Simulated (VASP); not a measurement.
# AlN (P6_3mc) in VASP: vibrations by perturbation theory with PBE

Aim: the vibrations by perturbation theory of AlN with PBE.

Everything below comes from runs of VASP 6.6.1. Logs are shortened: lines on timing, memory, paths and dates and some standing lists are left out, and cuts for length are marked.

**1. The cell of the first run**

It takes space group P6_3mc (No. 186, hexagonal). Conventional cell: a = 3.112 Å, b = 3.112 Å, c = 4.982 Å, α = 90.00°, β = 90.00°, γ = 120.00°. Within 2.5 Å of Al (site symmetry 3m) lie 4 N at 1.89 to 1.90 Å. N (site symmetry 3m) has 4 Al at 1.89 to 1.90 Å within 2.5 Å.

**2. Vibrations by perturbation theory, PBE**

INCAR reads:

```
PREC = Accurate ; ENCUT = 600
EDIFF = 1E-8 ; ISMEAR = 0
SIGMA = 0.01 ; LREAL = False
LASPH = True ; NELM = 120
ALGO = Normal ; ISIF = 2
LWAVE = False ; LCHARG = False
GGA = PE ; IBRION = 8
NSW = 1 ; LEPSILON = True
GGA_COMPAT = False
```

KPOINTS reads:

```
regular mesh
0
Gamma
  8 8 5
```

POSCAR reads:

```
AlN
1.0
    3.1120000000      0.0000000000      0.0000000000
   -1.5560000000      2.6950710566      0.0000000000
    0.0000000000      0.0000000000      4.9820000000
Al N
2 2
Direct
    0.3333333333      0.6666666667      0.0000000000
    0.6666666667      0.3333333333      0.5000000000
    0.3333333333      0.6666666667      0.3820000000
    0.6666666667      0.3333333333      0.8820000000
```

Potentials or basis: VASP PAW PBE potentials, release 64 (Al, N).

Started as:

```
cat potpaw_PBE.64/Al/POTCAR potpaw_PBE.64/N/POTCAR > POTCAR
mpirun -np 1 vasp_std > vasp.out
```

OUTCAR:

```text
PREC = Accurate
   ENCUT = 600
   EDIFF = 1E-8
   ISMEAR = 0
   LREAL = False
   LASPH = True
   NELM = 120
   ISIF = 2
   GGA = PE
   IBRION = 8
   NSW = 1
   LEPSILON = True

 ion  position               nearest neighbor table
   1  0.333  0.667  0.000-   4 1.89   4 1.89   4 1.89   3 1.90   2 3.07   2 3.07   2 3.07   2 3.07
                             2 3.07   2 3.07
   2  0.667  0.333  0.500-   3 1.89   3 1.89   3 1.89   4 1.90   1 3.07   1 3.07   1 3.07   1 3.07
                             1 3.07   1 3.07
   3  0.333  0.667  0.382-   2 1.89   2 1.89   2 1.89   1 1.90
   4  0.667  0.333  0.882-   1 1.89   1 1.89   1 1.89   2 1.90

  LATTYP: Found a hexagonal cell.
 ALAT       =     3.1120000000
 C/A-ratio  =     1.6008997429

  Lattice vectors:

 A1 = (   3.1120000000,   0.0000000000,   0.0000000000)
 A2 = (  -1.5560000000,   2.6950710566,   0.0000000000)
 A3 = (   0.0000000000,   0.0000000000,   4.9820000000)

Analysis of symmetry for initial positions (statically):
=====================================================================
 Subroutine PRICEL returns:
 Original cell was already a primitive cell.

 Routine SETGRP: Setting up the symmetry group for a
 hexagonal supercell.

 Subroutine GETGRP returns: Found 12 space group operations
 (whereof  6 operations were pure point group operations)
 out of a pool of 24 trial point group operations.

The static configuration has the point symmetry C_3v.
 The point group associated with its full space group is C_6v.

Analysis of symmetry for dynamics (positions and initial velocities):
=====================================================================
 Subroutine PRICEL returns:
 Original cell was already a primitive cell.

 Routine SETGRP: Setting up the symmetry group for a
 hexagonal supercell.

 Subroutine GETGRP returns: Found 12 space group operations
 (whereof  6 operations were pure point group operations)
 out of a pool of 24 trial point group operations.

The dynamic configuration has the point symmetry C_3v.
 The point group associated with its full space group is C_6v.

 Subroutine INISYM returns: Found 12 space group operations
 (whereof  6 operations are pure point group operations),
 and found     1 'primitive' translations

----------------------------------------------------------------------------------------

                                     Primitive cell

  volume of cell :      41.7843

  direct lattice vectors                    reciprocal lattice vectors
     3.112000000  0.000000000  0.000000000     0.321336761  0.185523865  0.000000000
    -1.556000000  2.695071057  0.000000000     0.000000000  0.371047731  0.000000000
     0.000000000  0.000000000  4.982000000     0.000000000  0.000000000  0.200722601

  length of vectors
     3.112000000  3.112000000  4.982000000     0.371047731  0.371047731  0.200722601

  position of ions in fractional coordinates (direct lattice)
     0.333333333  0.666666667  0.000000000
     0.666666667  0.333333333  0.500000000
     0.333333333  0.666666667  0.382000000
     0.666666667  0.333333333  0.882000000

  ion indices of the primitive-cell ions
   primitive index   ion index
                 1           1
[... 553 lines left out ...]
     0.00000  0.00000 -0.40118

[... ionic steps 4 to 9 ...]

--------------------------------------- Ionic step       10  -------------------------------------------

------------------------ aborting loop because EDIFF is reached ----------------------------------------

[... ionic steps 11 to 11 ...]

--------------------------------------- Ionic step       12  -------------------------------------------

 Free energy of the ion-electron system (eV)
  ---------------------------------------------------
  ---------------------------------------------------
  free energy    TOTEN  =        -0.25405944 eV

  energy without entropy =       -0.25405944

------------------------ aborting loop because EDIFF is reached ----------------------------------------

 INTERNAL STRAIN TENSOR  FOR ION    3  DIRECTION 3   (eV/Angst):
 -----------------------------------------------------------------------------
     5.59341 -0.00000  0.00000
    -0.00000  5.59341  0.00000
    -0.00000  0.00000-12.35017

 MACROSCOPIC STATIC DIELECTRIC TENSOR (including local field effects in DFT)
 ------------------------------------------------------
           4.440029    -0.000000     0.000000
           0.000000     4.440029     0.000000
           0.000000     0.000000     4.659388
 ------------------------------------------------------

 PIEZOELECTRIC TENSOR (including local field effects)  for field in x, y, z        (e  Angst)
          XX          YY          ZZ          XY          YZ          ZX
  --------------------------------------------------------------------------------
  x     0.00000    -0.00000     0.00000    -0.00000     0.00000     0.87764
  y     0.00000    -0.00000    -0.00000     0.00000     0.87764     0.00000
  z     0.68483     0.68483    -1.04627     0.00000     0.00000    -0.00000

 PIEZOELECTRIC TENSOR (including local field effects)  for field in x, y, z        (C/m^2)
          XX          YY          ZZ          XY          YZ          ZX
  --------------------------------------------------------------------------------
  x     0.00000    -0.00000     0.00000    -0.00000     0.00000     0.33652
  y     0.00000    -0.00000    -0.00000     0.00000     0.33652     0.00000
  z     0.26259     0.26259    -0.40118     0.00000     0.00000    -0.00000

 BORN EFFECTIVE CHARGES (including local field effects) (in |e|, cummulative output)
 ---------------------------------------------------------------------------------
 ion    1
    1     2.51375     0.00000     0.00000
    2    -0.00000     2.51375     0.00000
    3     0.00000     0.00000     2.67595
 ion    2
    1     2.51375     0.00000     0.00000
    2     0.00000     2.51375     0.00000
    3     0.00000     0.00000     2.67595
 ion    3
    1    -2.51375     0.00000     0.00000
    2     0.00000    -2.51375     0.00000
    3     0.00000    -0.00000    -2.67595
 ion    4
    1    -2.51375     0.00000     0.00000
    2    -0.00000    -2.51375    -0.00000
    3    -0.00000     0.00000    -2.67595

 INTERNAL STRAIN TENSOR FOR ION    4 for displacements in x,y,z  (eV/Angst):
          X           Y           Z          XY          YZ          ZX
  --------------------------------------------------------------------------------
  x    -0.00000    -0.00000     0.00000    10.70424     0.00000     5.35637
  y    10.70424   -10.70424     0.00000     0.00000     5.37610    -0.00000
  z     5.59341     5.59341   -12.35017     0.00000    -0.00000     0.00000

 SECOND DERIVATIVES (NOT SYMMETRIZED)
 ------------------------------------
               1X          1Y          1Z          2X          2Y          2Z          3X          3Y          3Z          4X          4Y          4Z
  1X   -15.780894   -0.000000   -0.000000    0.671064    0.000000    0.000000    1.454743    0.000000    0.000000   13.655087    0.000000    0.000000
  1Y    -0.000000  -15.780894    0.000000    0.000000    0.671064    0.000000   -0.000000    1.454743    0.000000    0.000000   13.655087   -0.000000
  1Z     0.000000    0.000000  -21.024042    0.000000    0.000000    8.420151    0.000000    0.000000    6.461907    0.000000   -0.000000    6.141983
  2X     0.671064   -0.000000    0.000000  -15.780894   -0.000000   -0.000000   13.655087   -0.000000    0.000000    1.454743    0.000000    0.000000
  2Y    -0.000000    0.671064    0.000000   -0.000000  -15.780894    0.000000    0.000000   13.655087    0.000000   -0.000000    1.454743    0.000000
  2Z     0.000000    0.000000    8.420151    0.000000    0.000000  -21.024042    0.000000    0.000000    6.141983   -0.000000    0.000000    6.461907
  3X     1.456357   -0.000000   -0.000000   13.656237    0.000000    0.000000  -15.852232    0.000000    0.000000    0.739639    0.000000    0.000000
  3Y     0.000000    1.456357    0.000000    0.000000   13.656237    0.000000   -0.000000  -15.852232    0.000000    0.000000    0.739639    0.000000
  3Z     0.000000    0.000000    6.441042    0.000000    0.000000    6.155233    0.000000    0.000000  -19.663082    0.000000   -0.000000    7.066807
  4X    13.656237    0.000000    0.000000    1.456357    0.000000    0.000000    0.739639   -0.000000    0.000000  -15.852232    0.000000    0.000000
  4Y     0.000000   13.656237   -0.000000    0.000000    1.456357   -0.000000    0.000000    0.739639    0.000000   -0.000000  -15.852232   -0.000000
  4Z    -0.000000   -0.000000    6.155233    0.000000    0.000000    6.441042   -0.000000    0.000000    7.066807    0.000000    0.000000  -19.663082

 Eigenvectors and eigenvalues of the dynamical matrix
 ----------------------------------------------------

   1 f  =   21.602476 THz   135.732358 2PiTHz  720.581027 cm-1    89.340621 meV
             X         Y         Z           dx          dy          dz
     -0.000000  1.796714  0.000000     0.000000    0.000000    0.013465
      1.556000  0.898357  2.491000     0.000000    0.000000   -0.013465
     -0.000000  1.796714  1.903124    -0.000000   -0.000000   -0.706979
      1.556000  0.898357  4.394124    -0.000000    0.000000    0.706979
[... 71 lines left out ...]
  12 f/i=    0.002620 THz     0.016461 2PiTHz    0.087388 cm-1     0.010835 meV
             X         Y         Z           dx          dy          dz
     -0.000000  1.796714  0.000000     0.000000   -0.000000    0.573684
      1.556000  0.898357  2.491000     0.000000   -0.000000    0.573684
     -0.000000  1.796714  1.903124     0.000000   -0.000000    0.413385
      1.556000  0.898357  4.394124     0.000000   -0.000000    0.413385

--------------------------------------------------------------------------------------------------------

 MACROSCOPIC STATIC DIELECTRIC TENSOR IONIC CONTRIBUTION
 ------------------------------------------------------
           3.621829    -0.000000    -0.000000
          -0.000000     3.621829    -0.000000
          -0.000000    -0.000000     4.922282
 ------------------------------------------------------

 ELASTIC MODULI CONTR FROM IONIC RELAXATION (kBar)
 Direction    XX          YY          ZZ          XY          YZ          ZX
 --------------------------------------------------------------------------------
 XX        -726.4577    344.4918    421.6810     -0.0000     -0.0000     -0.0000
 YY         344.4918   -726.4577    421.6810      0.0000      0.0000      0.0000
 ZZ         421.6810    421.6810   -931.0509      0.0000     -0.0000     -0.0000
 XY          -0.0000      0.0000      0.0000   -535.4748     -0.0000      0.0000
 YZ          -0.0000      0.0000     -0.0000     -0.0000   -134.0648      0.0000
 ZX          -0.0000      0.0000     -0.0000      0.0000      0.0000   -142.6880
 --------------------------------------------------------------------------------

 PIEZOELECTRIC TENSOR IONIC CONTR  for field in x, y, z        (C/m^2)
          XX          YY          ZZ          XY          YZ          ZX
  --------------------------------------------------------------------------------
  x    -0.00000     0.00000    -0.00000     0.00000     0.00000    -0.67644
  y    -0.00000     0.00000    -0.00000    -0.00000    -0.65568     0.00000
  z    -0.91233    -0.91233     2.01438    -0.00000     0.00000     0.00000
```

Run time: 11 min. Hardware: 1 thread of Intel Xeon 8481C, shared host; peak memory 0.4 GiB.

Results:

* Electronic dielectric tensor (diagonal): 4.44, 4.44, 4.66
* Born charges (mean of the diagonal): Al +2.57; N -2.57 e
* Highest phonon frequency at Γ, LO-TO splitting left out: 721 cm⁻¹

Phonon frequencies in cm⁻¹ (negative: imaginary):
```csv
q point,frequencies
"(0.000, 0.000, 0.000)",0 0 0 237 237 545 610 657 657 668 668 721
```

Electronic dielectric tensor:
```
4.44 0.00 0.00
0.00 4.44 0.00
0.00 0.00 4.66
```

Born effective charge tensors (e):
atom 1, Al
```
2.51 0.00 0.00
0.00 2.51 0.00
0.00 0.00 2.68
```
atom 2, Al
```
2.51 0.00 0.00
0.00 2.51 0.00
0.00 0.00 2.68
```
atom 3, N
```
-2.51  0.00  0.00
 0.00 -2.51  0.00
 0.00  0.00 -2.68
```
atom 4, N
```
-2.51  0.00  0.00
 0.00 -2.51  0.00
 0.00  0.00 -2.68
```

Caveat: the cell stands under pressure or tension, which shifts response properties.
